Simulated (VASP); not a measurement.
# In4S3 (P-62m) in VASP: single point with PBE

Aim: the single point of In4S3 with PBE.

All numbers are computed with VASP 6.6.1; they aren't measurements. Logs are shortened: lines on timing, memory, paths and dates and some standing lists are left out, and cuts for length are marked.

### 1 The cell of the first run

It takes space group P-62m (No. 189, hexagonal). Conventional cell: a = 6.708 Å, b = 6.708 Å, c = 5.309 Å, α = 90.00°, β = 90.00°, γ = 120.00°. Within 4.6 Å of In (site symmetry -6) lie 6 S at 3.48 Å and 9 In at 3.87 to 4.09 Å. In (site symmetry 3m) has 3 S at 2.58 Å and 2 In at 2.61 to 2.70 Å within 3.4 Å. S (site symmetry m2m) has 6 In at 2.58 to 3.48 Å within 3.5 Å.

The cell was generated, and may not be a known phase.

### 2 Single point, PBE

Input file INCAR:

```
SYSTEM = In4S3
  PREC = Accurate
  ENCUT = 500
  EDIFF = 1E-6
  ISMEAR = 0
  SIGMA = 0.2
  LREAL = .False.
  LASPH = .True.
  NELM = 120
  ALGO = Normal
  ISIF = 2
  LWAVE = .False.
  LCHARG = .False.
  GGA = PE
  NBANDS = 44
  GGA_COMPAT = .False.
```

Input file KPOINTS:

```
Automatic mesh
0
Gamma
  3 3 3
  0 0 0
```

Input file POSCAR:

```
In4S3
1.0
    6.7080137393      0.0000000033      0.0000000000
   -3.3540068725      5.8093103056      0.0000000000
    0.0000000000      0.0000000000      5.3092066972
In S
4 3
Direct
    0.3333333333      0.6666666667      0.0000000000
    0.6666666667      0.3333333333      0.0000000000
    0.0000000000      0.0000000000      0.2460347040
    0.0000000000      0.0000000000      0.7539652960
    0.6729110854      0.0000000000      0.5000000000
    0.0000000000      0.6729110854      0.5000000000
    0.3270889146      0.3270889146      0.5000000000
```

Potentials or basis: VASP PAW PBE potentials, release 64 (In_d, S).

The run is started by

```
$ cat potpaw_PBE.64/In_d/POTCAR potpaw_PBE.64/S/POTCAR > POTCAR
$ mpirun -np 1 vasp_std > vasp.out
```

OUTCAR:

```text
SYSTEM = In4S3
   PREC = Accurate
   ENCUT = 500
   EDIFF = 1E-6
   ISMEAR = 0
   LREAL = .False.
   LASPH = .True.
   NELM = 120
   ISIF = 2
   GGA = PE

 ion  position               nearest neighbor table
   1  0.333  0.667  0.000-   2 3.87   2 3.87   2 3.87
   2  0.667  0.333  0.000-   1 3.87   1 3.87   1 3.87
   3  0.000  0.000  0.246-   5 2.58   6 2.58   7 2.58   4 2.61   4 2.70
   4  0.000  0.000  0.754-   5 2.58   6 2.58   7 2.58   3 2.61   3 2.70
   5  0.673  0.000  0.500-   3 2.58   4 2.58
   6  0.000  0.673  0.500-   3 2.58   4 2.58
   7  0.327  0.327  0.500-   3 2.58   4 2.58

  LATTYP: Found a hexagonal cell.
 ALAT       =     6.7080137393
 C/A-ratio  =     0.7914722455

  Lattice vectors:

 A1 = (   6.7080137393,   0.0000000033,   0.0000000000)
 A2 = (  -3.3540068725,   5.8093103056,   0.0000000000)
 A3 = (   0.0000000000,   0.0000000000,   5.3092066972)

Analysis of symmetry for initial positions (statically):
=====================================================================
 Subroutine PRICEL returns:
 Original cell was already a primitive cell.

 Routine SETGRP: Setting up the symmetry group for a
 hexagonal supercell.

 Subroutine GETGRP returns: Found 12 space group operations
 (whereof 12 operations were pure point group operations)
 out of a pool of 24 trial point group operations.

The static configuration has the point symmetry D_3h.

Analysis of symmetry for dynamics (positions and initial velocities):
=====================================================================
 Subroutine PRICEL returns:
 Original cell was already a primitive cell.

 Routine SETGRP: Setting up the symmetry group for a
 hexagonal supercell.

 Subroutine GETGRP returns: Found 12 space group operations
 (whereof 12 operations were pure point group operations)
 out of a pool of 24 trial point group operations.

The dynamic configuration has the point symmetry D_3h.

 Subroutine INISYM returns: Found 12 space group operations
 (whereof 12 operations are pure point group operations),
 and found     1 'primitive' translations

----------------------------------------------------------------------------------------

                                     Primitive cell

  volume of cell :     206.8941

  direct lattice vectors                    reciprocal lattice vectors
     6.708013739  0.000000003  0.000000000     0.149075425  0.086068737  0.000000000
    -3.354006872  5.809310306  0.000000000    -0.000000000  0.172137474  0.000000000
     0.000000000  0.000000000  5.309206697     0.000000000  0.000000000  0.188352057

  length of vectors
     6.708013739  6.708013739  5.309206697     0.172137474  0.172137474  0.188352057

  position of ions in fractional coordinates (direct lattice)
     0.333333333  0.666666667  0.000000000
     0.666666667  0.333333333  0.000000000
     0.000000000  0.000000000  0.246034704
     0.000000000  0.000000000  0.753965296
     0.672911085  0.000000000  0.500000000
     0.000000000  0.672911085  0.500000000
     0.327088915  0.327088915  0.500000000

  ion indices of the primitive-cell ions
   primitive index   ion index
                 1           1
                 2           2
                 3           3
                 4           4
                 5           5
                 6           6
                 7           7

----------------------------------------------------------------------------------------

 KPOINTS: Automatic mesh

Automatic generation of k-mesh.
 Grid dimensions read from file:
 generate k-points for:    3    3    3

 Generating k-lattice:

  Cartesian coordinates                     Fractional coordinates (reciprocal lattice)
     0.049691808  0.028689579  0.000000000     0.333333333  0.000000000  0.000000000
    -0.000000000  0.057379158  0.000000000     0.000000000  0.333333333  0.000000000
     0.000000000  0.000000000  0.062784019     0.000000000  0.000000000  0.333333333

  Length of vectors
     0.057379158  0.057379158  0.062784019

  Shift w.r.t. Gamma in fractional coordinates (k-lattice)
     0.000000000  0.000000000  0.000000000

 Subroutine IBZKPT returns following result:
 ===========================================

 Found      6 irreducible k-points:

 Following reciprocal coordinates:
            Coordinates               Weight
  0.000000  0.000000  0.000000      1.000000
  0.333333 -0.000000  0.000000      6.000000
  0.333333  0.333333  0.000000      2.000000
  0.000000  0.000000  0.333333      2.000000
  0.333333 -0.000000  0.333333     12.000000
  0.333333  0.333333  0.333333      4.000000
   k-points           NKPTS =      6   k-points in BZ     NKDIM =      6   number of bands    NBANDS=     44
   number of dos      NEDOS =    301   number of ions     NIONS =      7
   total plane-waves  NPLWV = 100000
   dimension x,y,z NGX =    50 NGY =   50 NGZ =   40
   dimension x,y,z NGXF=   100 NGYF=  100 NGZF=   80
   ions per type =               4   3
   NGX,Y,Z   is equivalent  to a cutoff of  12.39, 12.39, 12.53 a.u.
   NGXF,Y,Z  is equivalent  to a cutoff of  24.78, 24.78, 25.05 a.u.
 SYSTEM =  In4S3
   PREC   = accura    normal or accurate (medium, high low for compatibility)
   ISTART =      0    job   : 0-new  1-cont  2-samecut
   ICHARG =      2    charge: 1-file 2-atom 10-const
   ISPIN  =      1    spin polarized calculation?
   LNONCOLLINEAR =      F non collinear calculations
   LSORBIT =      F    spin-orbit coupling
   LASPH  =      T    aspherical Exc in radial PAW
   ENCUT  =  500.0 eV  36.75 Ry    6.06 a.u.  12.23 12.23  9.68*2*pi/ulx,y,z
   NELM   =    120;   NELMIN=  2; NELMDL= -5     # of ELM steps
   EDIFF  = 0.1E-05   stopping-criterion for ELM
   LREAL  =      F    real-space projection
   EDIFFG = 0.1E-04   stopping-criterion for IOM
   NSW    =      0    number of steps for IOM
   IBRION =     -1    ionic relax: 0-MD 1-quasi-New 2-CG
   NFREE  =      0    steps in history (QN), initial steepest desc. (CG)
   ISIF   =      2    stress and relaxation
   ISYM   =      2    0-nonsym 1-usesym 2-fastsym
   POTIM  = 0.5000    time-step for ionic-motion
   TEBEG  =    0.0;   TEEND  =   0.0 temperature during run
   PSTRESS=    0.0 pullay stress
   NELECT =      70.0000    total number of electrons
   NUPDOWN=      -1.0000    fix difference up-down
   EMIN   =  10.00;   EMAX   =-10.00  energy-range for DOS
   EFERMI =   0.00;   METHOD = LEGACY
   ISMEAR =     0;   SIGMA  =   0.20  broadening in eV -4-tet -1-fermi 0-gaus
   EFERMI_NEDOS =   21; number of points for ismear=-14 and -15
   IALGO  =     38    algorithm
   IMIX   =      4    mixing-type and parameters
     AMIX     =   0.40;   BMIX     =  1.00
     AMIX_MAG =   1.60;   BMIX_MAG =  1.00
  volume/ion in A,a.u.               =      29.56       199.46
  Fermi-wavevector in a.u.,A,eV,Ry     =   1.140753  2.155710 17.705485  1.301316
  Thomas-Fermi vector in A             =   2.277454
   LORBIT       =      0    0 simple, 1 ext, 2 COOP (PROOUT), +10 PAW based schemes
   GGA     = PE    functional components
   LHFCALC =     F    Hartree Fock is set to
   AEXX    =    0.0000 exact exchange contribution
   IVDW    =     0    specifies the selected vdW correction
   LEPSILON=     F    determine dielectric tensor
   LRPA    =     F    only Hartree local field effects (RPA)
 non-spin polarized calculation
 Gauss-broadening in eV      SIGMA  =   0.20
  energy-cutoff  :      500.00
  volume of cell :      206.89
 maximum number of plane-waves:      5265
 NGX is ok and might be reduce to    50

 number of electron      70.0000014 magnetization

 Free energy of the ion-electron system (eV)
  ---------------------------------------------------
  ext. energy  EPLUGINS =         0.00000000
  ---------------------------------------------------
  free energy    TOTEN  =       -23.32816580 eV

  energy without entropy =      -23.32735887  energy(sigma->0) =      -23.32776234

 E-fermi :   4.0031     XC(G=0):  -8.8064

 val. band max:        3.6773208169   @ k =   0.0000   0.0000   0.0000
 cond. band min:       4.4077866800   @ k =   0.3333  -0.0000   0.0000
 fundamental gap:      0.7304658632
 Fermi energy:         4.0030610238

 k-point     1 :       0.0000    0.0000    0.0000
  band No.  band energies     occupation
      1     -11.5136      2.00000
      2     -11.0922      2.00000
      3     -11.0922      2.00000
      4     -10.5945      2.00000
      5     -10.5945      2.00000
      6     -10.5807      2.00000
[... 36 lines left out ...]
     43       8.6812      0.00000
     44       8.7412      0.00000

 k-point     2 :       0.3333   -0.0000    0.0000
  band No.  band energies     occupation
      1     -11.5136      2.00000
      2     -11.0961      2.00000
      3     -11.0935      2.00000
      4     -10.6103      2.00000
      5     -10.6030      2.00000
      6     -10.5884      2.00000
[... 36 lines left out ...]
     43       8.0312      0.00000
     44       8.1490      0.00000

 k-point     3 :       0.3333    0.3333    0.0000
  band No.  band energies     occupation
      1     -11.5136      2.00000
      2     -11.0961      2.00000
      3     -11.0961      2.00000
      4     -10.6147      2.00000
      5     -10.6049      2.00000
      6     -10.6049      2.00000
[... 36 lines left out ...]
     43       9.1662      0.00000
     44       9.1663      0.00000

 k-point     4 :       0.0000    0.0000    0.3333
  band No.  band energies     occupation
      1     -11.1163      2.00000
      2     -10.9183      2.00000
      3     -10.9183      2.00000
      4     -10.5923      2.00000
      5     -10.5922      2.00000
      6     -10.5806      2.00000
[... 36 lines left out ...]
     43       9.1821      0.00000
     44       9.7552      0.00000

 k-point     5 :       0.3333   -0.0000    0.3333
  band No.  band energies     occupation
      1     -11.1163      2.00000
      2     -10.9212      2.00000
      3     -10.9190      2.00000
      4     -10.6055      2.00000
      5     -10.6014      2.00000
      6     -10.5695      2.00000
[... 36 lines left out ...]
     43       8.4870      0.00000
     44       8.8089      0.00000

 k-point     6 :       0.3333    0.3333    0.3333
  band No.  band energies     occupation
      1     -11.1163      2.00000
      2     -10.9209      2.00000
      3     -10.9209      2.00000
      4     -10.6133      2.00000
      5     -10.5908      2.00000
      6     -10.5908      2.00000
[... 36 lines left out ...]
     43       8.3999      0.00000
     44       8.5811      0.00000

------------------------ aborting loop because EDIFF is reached ----------------------------------------

  FORCE on cell =-STRESS in cart. coord.  units (eV):
  Direction    XX          YY          ZZ          XY          YZ          ZX
  --------------------------------------------------------------------------------------
  -------------------------------------------------------------------------------------
  Total        0.2317584      0.2317584     -0.0550324      0.0000000      0.0000000      0.0000000
  in kB        1.7947251      1.7947251     -0.4261680      0.0000000      0.0000000      0.0000000
  external PRESSURE =       1.0544274 kB  Pullay stress =       0.0000000 kB

 VOLUME and BASIS-vectors are now :
 -----------------------------------------------------------------------------
  energy-cutoff  :      500.00
  volume of cell :      206.89
      direct lattice vectors                 reciprocal lattice vectors
     6.708013739  0.000000003  0.000000000     0.149075425  0.086068737  0.000000000
    -3.354006872  5.809310306  0.000000000    -0.000000000  0.172137474  0.000000000
     0.000000000  0.000000000  5.309206697     0.000000000  0.000000000  0.188352057

 POSITION                                       TOTAL-FORCE (eV/Angst)
 -----------------------------------------------------------------------------------
     -0.00000      3.87287      0.00000        -0.000000      0.000000     -0.000000
      3.35401      1.93644      0.00000        -0.000000     -0.000000     -0.000000
      0.00000      0.00000      1.30625        -0.000000     -0.000000      0.008889
      0.00000      0.00000      4.00296        -0.000000      0.000000     -0.008889
      4.51390      0.00000      2.65460         0.020816      0.000000      0.000000
     -2.25695      3.90915      2.65460        -0.010408      0.018027     -0.000000
      1.09706      1.90016      2.65460        -0.010408     -0.018027      0.000000
 -----------------------------------------------------------------------------------
    total drift:                                0.000000      0.000001     -0.000001

  FREE ENERGIE OF THE ION-ELECTRON SYSTEM (eV)
  ---------------------------------------------------
  free  energy   TOTEN  =       -23.3281657981 eV

  energy  without entropy=      -23.3273588744  energy(sigma->0) =      -23.32776234
```

It took 1.9 min on 1 thread of AMD EPYC (Zen 3), shared host; peak memory 0.28 GiB.

Results:

```yaml
Free_energy: -23.3282 eV
Pressure: 0.1 GPa
Largest_force: 0.021 eV/Å
Band_gap_on_the_k_mesh: 0.73 eV (least direct gap 1.02 eV)
```

Forces in eV/Å, atoms in the order of the input:
```
In   0.000  0.000  0.000
In   0.000  0.000  0.000
In   0.000  0.000  0.009
In   0.000  0.000 -0.009
S    0.021  0.000  0.000
S   -0.010  0.018  0.000
S   -0.010 -0.018  0.000
```

Stress tensor (GPa, compression positive):
```
 0.18  0.00  0.00
 0.00  0.18  0.00
 0.00  0.00 -0.04
```

Levels at points of the mesh, in eV from the valence-band top:
```tsv
k point	band 32	band 33	band 34	band 35	band 36	band 37	band 38	band 39
(0.00, 0.00, 0.00)	-1.56	-0.20	-0.20	0.00	1.28	1.28	1.83	2.35
```

Caveat: spin-orbit coupling is left out, which moves the levels of the heavy elements. A k mesh can miss the band edges.
